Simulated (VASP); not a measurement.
Wanted: the native input for a VASP 6.6.1 run.

```yaml
Task: single point
Functional: PBEsol
Potentials_or_basis: VASP PAW PBE potentials, release 64 (Ga_d, P)
Cutoff: 520 eV
k_mesh: 6 × 6 × 6
Occupations: fermi-dirac, width 0.03 eV
Spin: no spin polarisation
Dipole_correction: no
Further_INCAR_settings: ALGO = Normal; EDIFF = 1e-06; NBANDS = 26
```

The structure of GaP lies in POSCAR:

```
GaP
1.0
    1.7410563521     -5.7975916988      0.0000000000
    1.7410563521      5.7975916988      0.0000000000
    0.0000000000      0.0000000000      3.4577143351
Ga P
2 2
Direct
    0.3370357695      0.6629642305      0.7500000000
    0.6629642305      0.3370357695      0.2500000000
    0.8801045694      0.1198954306      0.2500000000
    0.1198954306      0.8801045694      0.7500000000
```

These files were run (other wordings do the same):

INCAR

```
PREC = Accurate ; ENCUT = 520
EDIFF = 1E-6 ; ISMEAR = -1
SIGMA = 0.03 ; LREAL = False
LASPH = True ; NELM = 80
ALGO = Normal ; ISIF = 2
LWAVE = False ; LCHARG = True
GGA = PS ; LELF = True
LVHAR = True ; NBANDS = 26
```

KPOINTS

```
regular mesh
0
Gamma
  6 6 6
```

Potentials or basis: VASP PAW PBE potentials, release 64 (Ga_d, P).

Launch:

```console
$ cat potpaw_PBE.64/Ga_d/POTCAR potpaw_PBE.64/P/POTCAR > POTCAR
$ mpirun -np 1 vasp_std > vasp.out
```

It gave:

The pressure is 0.1 GPa and the largest force is 0.008 eV/Å. The band gap on the k mesh is zero (bands 18 and 19 overlap by 1.97 eV).

Caveat: the PAW data sets were made with another functional, which shifts forces and pressure a little.

Wall time 71 s on 1 thread of AMD EPYC 9R45 96-Core Processor (Zen 5), with other jobs on the host, peak memory 0.24 GiB.
